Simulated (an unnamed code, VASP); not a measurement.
# Si4Ru: VASP beside the unnamed code

Contents of INCAR:

```
SYSTEM = Si4Ru
ALGO = Normal
EDIFF = 1E-6
ENCUT = 500
GGA = PE
GGA_COMPAT = .False.
ISIF = 2
ISMEAR = 0
ISPIN = 2
LASPH = .True.
LCHARG = .False.
LMAXMIX = 4
LORBIT = 11
LREAL = .False.
LWAVE = .False.
MAGMOM = 0 0 0 0 0 0 0 0 1 1
NBANDS = 45
NELM = 200
PREC = Accurate
SIGMA = 0.1
```

Contents of KPOINTS:

```
k-points
0
Gamma
  4 4 4
  0 0 0
```

The input POSCAR:

```
Si4Ru
1.0
   -3.6463050260      3.6463050260      2.9278707702
    3.6463050260     -3.6463050260      2.9278707702
    3.6463050260      3.6463050260     -2.9278707702
Si Ru
8 2
Direct
    0.0365080946      0.8564337669      0.1800743277
    0.0736405608      0.3935662331      0.6800743277
    0.6064337669      0.9263594392      0.3199256723
    0.6763594392      0.8564337669      0.8199256723
    0.1435662331      0.3236405608      0.1800743277
    0.7134919054      0.3935662331      0.3199256723
    0.6064337669      0.2865080946      0.6800743277
    0.1435662331      0.9634919054      0.8199256723
    0.5000000000      0.5000000000      0.0000000000
    0.2500000000      0.7500000000      0.5000000000
```

Input for the unnamed code:

```yaml
crystal:
  lattice:
    - [-3.646305026, 3.646305026, 2.9278707702]
    - [3.646305026, -3.646305026, 2.9278707702]
    - [3.646305026, 3.646305026, -2.9278707702]
  atoms:
    - { symbol: Si, position: [0.0365080946, 0.8564337669, 0.1800743277] }
    - { symbol: Si, position: [0.0736405608, 0.3935662331, 0.6800743277] }
    - { symbol: Si, position: [0.6064337669, 0.9263594392, 0.3199256723] }
    - { symbol: Si, position: [0.6763594392, 0.8564337669, 0.8199256723] }
    - { symbol: Si, position: [0.1435662331, 0.3236405608, 0.1800743277] }
    - { symbol: Si, position: [0.7134919054, 0.3935662331, 0.3199256723] }
    - { symbol: Si, position: [0.6064337669, 0.2865080946, 0.6800743277] }
    - { symbol: Si, position: [0.1435662331, 0.9634919054, 0.8199256723] }
    - { symbol: Ru, position: [0.5, 0.5, 0.0], spin: 1.0 }
    - { symbol: Ru, position: [0.25, 0.75, 0.5], spin: 1.0 }
basis:
  ecutwfc: 420
kpoints:
  mp_grid: { grid: [4, 4, 4] }
hamiltonian:
  xc: pbe
scf:
  occupations: { method: gaussian, width: 0.1 }
  lower_state_search: "off"
output:
  forces: true
  stress: true
  eigenvalues: true
  populations: true
magnetization:
  spin_polarized: true
```

Change from the starting cell: species swapped into the Eu4Ir type (I4_1/amd, No. 141).

Alike in both runs: task single point; functional PBE; k mesh 4 × 4 × 4; occupations gaussian, width 0.1 eV; collinear spin.

|  | VASP | unnamed code |
| --- | --- | --- |
| version | VASP 6.6.1 | unnamed code |
| potentials or method | VASP PAW PBE potentials, release 64 (Si, Ru_pv), cutoff 500 eV | scalar-relativistic, plane waves, PAW |
| valence electrons in the cell | 60 | 64 |

```csv
,VASP,unnamed code,unnamed code less VASP
gap on the k mesh at the Fermi level (eV),none,none,-
pressure (GPa),0.1,0.1,+0.05
"traceless stress, the component that is largest in VASP (GPa)",0.82,0.82,+0.007
rms of the force components (eV/Å),0.120,0.116,-0.0038
net moment per atom (μB),0.00,0.00,0.000
```

Atom by atom the forces differ by 0.004 eV/Å (rms over components). A gap of «none» marks a metal or a gap that the smearing closes. The functional is the same, so the differences come from potentials, cutoffs and numerics. VASP's potentials hold 60 valence electrons a cell and the unnamed code's 64, so a difference there can come from the potentials and not from the codes. The unnamed code's warnings: seeded moment not kept.

Time and hardware:

- unnamed code: 34 s of wall time on 1 thread of an Intel Xeon at 2.5 GHz (Skylake/Cascade Lake), started by `dft run input.yaml --threads 1 --pin off --max-ram 2560MiB --backend cpu --events-out ev --progress --plain --runs-dir out`.

Each time is that of a single run on a shared host, so it is rough. A run may also have computed things that aren't shown. The unnamed code was a development build.
